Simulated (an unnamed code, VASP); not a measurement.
## One calculation of CdTe, two programs

```
Cd Te
1.0
     0.00000    3.41115    3.41115
     3.41115    0.00000    3.41115
     3.41115    3.41115    0.00000
Cd Te
1 1
Direct
  0.00000 0.00000 0.00000
  0.25000 0.25000 0.25000
```

Change from the starting cell: hydrostatic strain +4.0%.

Alike in both runs: task single point; functional HSE06; k mesh 4 × 4 × 4; no spin polarisation.

|  | VASP | unnamed code |
| --- | --- | --- |
| version | VASP 6.6.1 | unnamed code |
| potentials or method | VASP PAW PBE potentials, release 64 (Cd, Te) | plane waves, PAW |
| plane-wave cutoff (eV) | 520 | 420 |
| occupations | gaussian, width 0.01 eV | fixed |
| valence electrons in the cell | 18 | 36 |

|  | VASP | unnamed code | unnamed code less VASP |
| --- | --- | --- | --- |
| gap on the k mesh at the Fermi level (eV) | 1.06 | 1.13 | +0.068 |
| pressure (GPa) | -3.4 | -3.4 | +0.01 |

VASP's potentials hold 18 valence electrons a cell and the unnamed code's 36, so a difference there can come from the potentials and not from the codes. The unnamed code's warnings: stress exchange threshold loose, stress scf threshold loose.

Neither program's run includes spin-orbit coupling.

Cost of the runs:

|  | VASP | unnamed code |
| --- | --- | --- |
| wall time | not given | 14 s |
| run on | 1 core | 2 threads |
| processor | Intel Xeon 6975P-C (Granite Rapids) | AMD EPYC 7R13 (Zen 3) |
| GPUs | none | 1 NVIDIA H100 GPU |
| launch command | `mpirun -np 1 vasp_std > vasp.out` | not recorded |

Each run was timed once on a host shared with other jobs, which can slow it. A time includes anything else that the run computed. The unnamed code was a development build. These times show the scale of the cost.
